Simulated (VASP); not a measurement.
Here is a VASP 6.6.1 calculation.

File INCAR:

```
SYSTEM = Cu
ALGO = Normal
EDIFF = 1E-6
ENCUT = 520
GGA = PE
ISIF = 2
ISMEAR = -1
LASPH = .TRUE.
LCHARG = .TRUE.
LELF = .TRUE.
LREAL = .FALSE.
LVHAR = .TRUE.
LWAVE = .FALSE.
NBANDS = 12
NELM = 60
PREC = Accurate
SIGMA = 0.08
```

KPOINTS

```
k-points
0
G
  16 16 16
  0 0 0
```

POSCAR

```
Cu
1.0
   -1.4329328528      1.4329328528      1.4329328528
    1.4329328528     -1.4329328528      1.4329328528
    1.4329328528      1.4329328528     -1.4329328528
Cu
1
Direct
    0.0000000000      0.0000000000      0.0000000000
```

Potentials or basis: VASP PAW PBE potentials, release 64 (Cu).

The run is started by

```bash
$ cat potpaw_PBE.64/Cu/POTCAR > POTCAR
$ mpirun -np 1 vasp_std > vasp.out
```

Q: Predict the pressure.

A: 3.5 GPa.

Run time: the PBE single point behind this needed 22 s of wall time on one MPI rank of Intel Xeon Platinum 8259CL (Skylake/Cascade Lake). The host was shared with other jobs, which can slow a run.
